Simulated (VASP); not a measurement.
# GaP in VASP: further runs

GaP is run at these levels: PBE; tasks: single point.

All numbers are computed with VASP 6.6.1; they aren't measurements. Logs are shortened: lines on timing, memory, paths and dates and some standing lists are left out, and cuts for length are marked.

## Step 1: The cell of the first run

The typed cell holds 4 atoms: a = 6.726 Å, b = 6.735 Å, c = 6.659 Å, α = 34.13°, β = 34.02°, γ = 33.70°.

## Step 2: Single point, PBE (atoms moved at random and the cell strained at random)

The input, INCAR:

```
PREC = Accurate ; ENCUT = 520
EDIFF = 1E-7 ; ISMEAR = 0
SIGMA = 0.02 ; LREAL = False
LASPH = True ; NELM = 60
ALGO = Normal ; ISIF = 2
LWAVE = False ; LCHARG = False
GGA = PE ; NBANDS = 26
```

The input, KPOINTS:

```
regular mesh
0
Gamma
  8 8 8
```

The input, POSCAR:

```
GaP
1.0
    1.9426737501      1.2063443385      6.3252293546
   -1.9588546297      1.2151482898      6.3285824965
   -0.0004659944     -2.1936965147      6.2871688236
Ga P
2 2
Direct
    0.4340472767      0.4362743214      0.4289035308
    0.5761120046      0.5548642764      0.5607954924
    0.0495926950      0.0682870850      0.0510199318
    0.9407348926      0.9323229584      0.9543366415
```

Potentials or basis: VASP PAW PBE potentials, release 64 (Ga_d, P).

On the command line:

```bash
> cat potpaw_PBE.64/Ga_d/POTCAR potpaw_PBE.64/P/POTCAR > POTCAR
> mpirun -np 1 vasp_std > vasp.out
```

OUTCAR:

```text
PREC = Accurate
   ENCUT = 520
   EDIFF = 1E-7
   ISMEAR = 0
   LREAL = False
   LASPH = True
   NELM = 60
   ISIF = 2
   GGA = PE

 ion  position               nearest neighbor table
   1  0.434  0.436  0.429-   3 2.37   3 2.42   3 2.43   2 2.48
   2  0.576  0.555  0.561-   4 2.40   4 2.41   4 2.45   1 2.48
   3  0.050  0.068  0.051-   4 2.16   1 2.37   1 2.42   1 2.43
   4  0.941  0.932  0.954-   3 2.16   2 2.40   2 2.41   2 2.45

  Warning from LATTYP: Got some problem with cell dimensions!
  Tried to take original basis but could not verify dimensions!
  LATTYP: Found a triclinic cell.
 ALAT       =     3.9163143993
 B/A-ratio  =     0.9962274108
 C/A-ratio  =     1.7002946774
 COS(alpha) =     0.0001380552
 COS(beta)  =     0.2768688907
 COS(gamma) =     0.4941965503

  Lattice vectors:

 A1 = (   1.9431397445,   3.4000408532,   0.0380605310)
 A2 = (   3.9015283798,  -0.0088039513,  -0.0033531419)
 A3 = (   0.0004659944,   2.1936965147,  -6.2871688236)

Analysis of symmetry for initial positions (statically):
=====================================================================
 Subroutine PRICEL returns:
 Original cell was already a primitive cell.

 Routine SETGRP: Setting up the symmetry group for a
 triclinic supercell.

 Subroutine GETGRP returns: Found  1 space group operations
 (whereof  1 operations were pure point group operations)
 out of a pool of  2 trial point group operations.

The static configuration has the point symmetry C_1 .

Analysis of symmetry for dynamics (positions and initial velocities):
=====================================================================
 Subroutine PRICEL returns:
 Original cell was already a primitive cell.

 Routine SETGRP: Setting up the symmetry group for a
 triclinic supercell.

 Subroutine GETGRP returns: Found  1 space group operations
 (whereof  1 operations were pure point group operations)
 out of a pool of  2 trial point group operations.

The dynamic configuration has the point symmetry C_1 .

 Subroutine INISYM returns: Found  1 space group operations
 (whereof  1 operations are pure point group operations),
 and found     1 'primitive' translations

----------------------------------------------------------------------------------------

                                     Primitive cell

  volume of cell :      83.8491

  direct lattice vectors                    reciprocal lattice vectors
     1.942673750  1.206344338  6.325229355     0.256685220  0.146843515  0.051255140
    -1.958854630  1.215148290  6.328582497    -0.255937356  0.145700566  0.050818352
    -0.000465994 -2.193696515  6.287168824    -0.000615892 -0.294392757  0.056335587

  length of vectors
     6.725903237  6.735328740  6.658888528     0.300128988  0.298856303  0.299735171

  position of ions in fractional coordinates (direct lattice)
     0.434047277  0.436274321  0.428903531
     0.576112005  0.554864276  0.560795492
     0.049592695  0.068287085  0.051019932
     0.940734893  0.932322958  0.954336641

  ion indices of the primitive-cell ions
   primitive index   ion index
                 1           1
                 2           2
                 3           3
                 4           4

----------------------------------------------------------------------------------------

 KPOINTS: regular mesh

Automatic generation of k-mesh.
 Grid dimensions read from file:
 generate k-points for:    8    8    8

 Generating k-lattice:

  Cartesian coordinates                     Fractional coordinates (reciprocal lattice)
     0.032085652  0.018355439  0.006406893     0.125000000  0.000000000  0.000000000
    -0.031992170  0.018212571  0.006352294     0.000000000  0.125000000  0.000000000
    -0.000076986 -0.036799095  0.007041948     0.000000000 -0.000000000  0.125000000

  Length of vectors
     0.037516123  0.037357038  0.037466896

  Shift w.r.t. Gamma in fractional coordinates (k-lattice)
     0.000000000  0.000000000  0.000000000

 Subroutine IBZKPT returns following result:
 ===========================================

 Found    260 irreducible k-points:

 Following reciprocal coordinates:
            Coordinates               Weight
  0.000000  0.000000  0.000000      1.000000
  0.125000  0.000000 -0.000000      2.000000
  0.250000  0.000000 -0.000000      2.000000
  0.375000  0.000000  0.000000      2.000000
  0.500000  0.000000 -0.000000      1.000000
  0.000000  0.125000 -0.000000      2.000000
[... 16 lines left out ...]
  0.125000  0.375000  0.000000      2.000000
  0.250000  0.375000  0.000000      2.000000
 [... further k-points ...]
   k-points           NKPTS =    260   k-points in BZ     NKDIM =    260   number of bands    NBANDS=     26
   number of dos      NEDOS =    301   number of ions     NIONS =      4
   total plane-waves  NPLWV = 125000
   dimension x,y,z NGX =    50 NGY =   50 NGZ =   50
   dimension x,y,z NGXF=   100 NGYF=  100 NGZF=  100
   ions per type =               2   2
   NGX,Y,Z   is equivalent  to a cutoff of  12.36, 12.34, 12.48 a.u.
   NGXF,Y,Z  is equivalent  to a cutoff of  24.72, 24.68, 24.97 a.u.
 SYSTEM =  unknown system
   PREC   = accura    normal or accurate (medium, high low for compatibility)
   ISTART =      0    job   : 0-new  1-cont  2-samecut
   ICHARG =      2    charge: 1-file 2-atom 10-const
   ISPIN  =      1    spin polarized calculation?
   LNONCOLLINEAR =      F non collinear calculations
   LSORBIT =      F    spin-orbit coupling
   LASPH  =      T    aspherical Exc in radial PAW
   ENCUT  =  520.0 eV  38.22 Ry    6.18 a.u.  12.51 12.52 12.38*2*pi/ulx,y,z
   NELM   =     60;   NELMIN=  2; NELMDL= -5     # of ELM steps
   EDIFF  = 0.1E-06   stopping-criterion for ELM
   LREAL  =      F    real-space projection
   EDIFFG = 0.1E-05   stopping-criterion for IOM
   NSW    =      0    number of steps for IOM
   IBRION =     -1    ionic relax: 0-MD 1-quasi-New 2-CG
   NFREE  =      0    steps in history (QN), initial steepest desc. (CG)
   ISIF   =      2    stress and relaxation
   ISYM   =      2    0-nonsym 1-usesym 2-fastsym
   POTIM  = 0.5000    time-step for ionic-motion
   TEBEG  =    0.0;   TEEND  =   0.0 temperature during run
   PSTRESS=    0.0 pullay stress
   NELECT =      36.0000    total number of electrons
   NUPDOWN=      -1.0000    fix difference up-down
   EMIN   =  10.00;   EMAX   =-10.00  energy-range for DOS
   EFERMI =   0.00;   METHOD = LEGACY
   ISMEAR =     0;   SIGMA  =   0.02  broadening in eV -4-tet -1-fermi 0-gaus
   EFERMI_NEDOS =   21; number of points for ismear=-14 and -15
   IALGO  =     38    algorithm
   IMIX   =      4    mixing-type and parameters
     AMIX     =   0.40;   BMIX     =  1.00
     AMIX_MAG =   1.60;   BMIX_MAG =  1.00
  volume/ion in A,a.u.               =      20.96       141.46
  Fermi-wavevector in a.u.,A,eV,Ry     =   1.235026  2.333861 20.752824  1.525290
  Thomas-Fermi vector in A             =   2.369692
   LORBIT       =      0    0 simple, 1 ext, 2 COOP (PROOUT), +10 PAW based schemes
   GGA     = PE    functional components
   LHFCALC =     F    Hartree Fock is set to
   AEXX    =    0.0000 exact exchange contribution
   IVDW    =     0    specifies the selected vdW correction
   LEPSILON=     F    determine dielectric tensor
   LRPA    =     F    only Hartree local field effects (RPA)
 non-spin polarized calculation
 Gauss-broadening in eV      SIGMA  =   0.02
  energy-cutoff  :      520.00
  volume of cell :       83.85
 maximum number of plane-waves:      2283
 NGX is ok and might be reduce to    50
   NGX = 25   NGY = 25   NGZ = 25

 number of electron      36.0000007 magnetization

 Free energy of the ion-electron system (eV)
  ---------------------------------------------------
  ext. energy  EPLUGINS =         0.00000000
  ---------------------------------------------------
  free energy    TOTEN  =       -17.67854156 eV

  energy without entropy =      -17.67854156  energy(sigma->0) =      -17.67854156

 E-fermi :   4.8625     XC(G=0):  -9.6739

 val. band max:        4.7313399754   @ k =   0.0000   0.0000   0.0000
 cond. band min:       5.5129643792   @ k =   0.1250   0.1250   0.1250
 fundamental gap:      0.7816244038
 Fermi energy:         4.8625270447

 k-point     1 :       0.0000    0.0000    0.0000
  band No.  band energies     occupation
      1     -10.1134      2.00000
      2      -9.9960      2.00000
      3      -9.9909      2.00000
      4      -9.9593      2.00000
      5      -9.9553      2.00000
      6      -9.9071      2.00000
[... 18 lines left out ...]
     25       9.0020      0.00000
     26      12.7147      0.00000

 k-point     2 :       0.1250    0.0000   -0.0000
  band No.  band energies     occupation
      1     -10.1101      2.00000
      2     -10.0122      2.00000
      3      -9.9877      2.00000
      4      -9.9657      2.00000
      5      -9.9546      2.00000
      6      -9.9124      2.00000
[... 18 lines left out ...]
     25       9.4538      0.00000
     26      12.6429      0.00000

 k-point     3 :       0.2500    0.0000   -0.0000
  band No.  band energies     occupation
      1     -10.1035      2.00000
      2     -10.0474      2.00000
      3      -9.9854      2.00000
      4      -9.9807      2.00000
      5      -9.9441      2.00000
      6      -9.9223      2.00000
[... 18 lines left out ...]
     25      10.6831      0.00000
     26      11.8540      0.00000

 k-point     4 :       0.3750    0.0000    0.0000
  band No.  band energies     occupation
      1     -10.1014      2.00000
      2     -10.0745      2.00000
      3     -10.0003      2.00000
      4      -9.9777      2.00000
      5      -9.9317      2.00000
      6      -9.9307      2.00000
[... 18 lines left out ...]
     25      11.3843      0.00000
     26      11.8841      0.00000
[... 496 lines left out ...]
      1     -10.1038      2.00000
      2     -10.0722      2.00000
      3      -9.9975      2.00000
      4      -9.9806      2.00000
      5      -9.9348      2.00000
      6      -9.9280      2.00000
[... 18 lines left out ...]
     25      11.4507      0.00000
     26      11.9824      0.00000

 k-point    23 :       0.1250    0.3750    0.0000
  band No.  band energies     occupation
      1     -10.1013      2.00000
      2     -10.0613      2.00000
      3      -9.9962      2.00000
      4      -9.9785      2.00000
      5      -9.9451      2.00000
      6      -9.9206      2.00000
[... 18 lines left out ...]
     25      10.3369      0.00000
     26      12.1355      0.00000

 k-point    24 :       0.2500    0.3750    0.0000
  band No.  band energies     occupation
      1     -10.1010      2.00000
      2     -10.0519      2.00000
      3     -10.0019      2.00000
      4      -9.9793      2.00000
      5      -9.9446      2.00000
      6      -9.9211      2.00000
[... 18 lines left out ...]
     25      11.1804      0.00000
     26      12.6813      0.00000

 [... further k-points ...]
[... 5 lines left out ...]
  --------------------------------------------------------------------------------------
  -------------------------------------------------------------------------------------
  Total       -0.3398121     -0.7409386      2.2443283      0.2430962     -0.5097018     -0.0560487
  in kB       -6.4930809    -14.1577498     42.8843086      4.6450487     -9.7393097     -1.0709700
  external PRESSURE =       7.4111593 kB  Pullay stress =       0.0000000 kB

 VOLUME and BASIS-vectors are now :
 -----------------------------------------------------------------------------
  energy-cutoff  :      520.00
  volume of cell :       83.85
      direct lattice vectors                 reciprocal lattice vectors
     1.942673750  1.206344338  6.325229355     0.256685220  0.146843515  0.051255140
    -1.958854630  1.215148290  6.328582497    -0.255937356  0.145700566  0.050818352
    -0.000465994 -2.193696515  6.287168824    -0.000615892 -0.294392757  0.056335587

 POSITION                                       TOTAL-FORCE (eV/Angst)
 -----------------------------------------------------------------------------------
     -0.01159      0.11286      8.20304        -0.278989     -0.069091      0.243240
      0.03204      0.13902     10.68136        -0.161458     -0.293000     -0.051041
     -0.03745      0.03088      1.06662         0.324961      0.024505      0.444895
      0.00081      0.17424     17.85072         0.115486      0.337586     -0.637093
 -----------------------------------------------------------------------------------
    total drift:                                0.000014      0.000001     -0.000249

  FREE ENERGIE OF THE ION-ELECTRON SYSTEM (eV)
  ---------------------------------------------------
  free  energy   TOTEN  =       -17.6785415591 eV

  energy  without entropy=      -17.6785415591  energy(sigma->0) =      -17.67854156
```

It took 9.6 min on 1 thread of Intel Xeon 6975P-C (Granite Rapids), shared host; peak memory 0.67 GiB.

Results:

```yaml
Free_energy: -17.6785 eV
Pressure: 0.7 GPa
Largest_force: 0.730 eV/Å
Band_gap_on_the_k_mesh: 0.78 eV, indirect (least direct gap 0.82 eV)
```

Forces on the atoms (eV/Å):
```
Ga  -0.279 -0.069  0.243
Ga  -0.161 -0.293 -0.051
P    0.325  0.025  0.445
P    0.115  0.338 -0.637
```

Caveat: the cell differs from its parent crystal (atoms moved at random and the cell strained at random). A k mesh can miss the band edges.

## Step 3: Single point, PBE

This run uses another cell than the first one, of 21.02 Å³/atom, 1.003 times its volume.

The input, INCAR:

```
SYSTEM = GaP
PREC = Accurate ; ENCUT = 520
EDIFF = 1E-7 ; ISMEAR = 0
SIGMA = 0.02 ; LREAL = .False.
LASPH = .True. ; NELM = 80
ALGO = Normal ; ISIF = 2
LWAVE = .False. ; LCHARG = .False.
GGA = PE ; NBANDS = 26
```

The input, KPOINTS:

```
Automatic mesh
0
Gamma
  12 12 12
  0 0 0
```

The input, POSCAR:

```
GaP
1.0
    1.9422823988      1.1213772658      6.4350460944
   -1.9422823988      1.1213772658      6.4350460944
    0.0000000000     -2.2427545316      6.4350460944
Ga P
2 2
Direct
    0.4355849402      0.4355849402      0.4355849402
    0.5644150598      0.5644150598      0.5644150598
    0.0575054016      0.0575054016      0.0575054016
    0.9424945984      0.9424945984      0.9424945984
```

Potentials or basis: VASP PAW PBE potentials, release 64 (Ga_d, P).

On the command line:

```bash
> cat potpaw_PBE.64/Ga_d/POTCAR potpaw_PBE.64/P/POTCAR > POTCAR
> mpirun -np 1 vasp_std > vasp.out
```

Wall time 37 min (1 thread of Intel Xeon 8259CL, shared host); peak memory 0.64 GiB.

The run converged. Its results:

| Quantity | Value |
| --- | --- |
| Free energy | -17.7393 eV |
| Pressure | 0.0 GPa |
| Largest force | 0.038 eV/Å |
| Band gap on the k mesh | 0.81 eV, indirect (least direct gap 1.13 eV) |

Forces in eV/Å, atoms in the order of the input:
```
Ga   0.000  0.000 -0.001
Ga   0.000  0.000  0.001
P    0.000  0.000 -0.038
P    0.000  0.000  0.038
```

Stress tensor (GPa, compression positive):
```
 0.01  0.00  0.00
 0.00  0.01  0.00
 0.00  0.00 -0.08
```

Levels at points of the mesh, in eV from the valence-band top:
| k point | band 15 | band 16 | band 17 | band 18 | band 19 | band 20 | band 21 | band 22 |
| --- | --- | --- | --- | --- | --- | --- | --- | --- |
| (0.00, 0.00, 0.00) | -1.78 | -0.26 | 0.00 | 0.00 | 1.16 | 1.49 | 2.74 | 3.67 |
| (0.50, 0.00, 0.00) | -4.45 | -2.81 | -2.66 | -1.74 | 1.64 | 2.71 | 3.60 | 4.48 |
| (0.50, 0.50, 0.00) | -3.78 | -3.07 | -1.20 | -0.51 | 0.81 | 1.52 | 1.54 | 4.02 |
| (0.50, 0.50, 0.50) | -1.69 | -1.69 | -0.25 | -0.25 | 1.15 | 2.36 | 3.86 | 3.86 |

A k mesh can miss the band edges. Expect the measured gap to be larger: semilocal functionals such as PBE lack the derivative discontinuity.
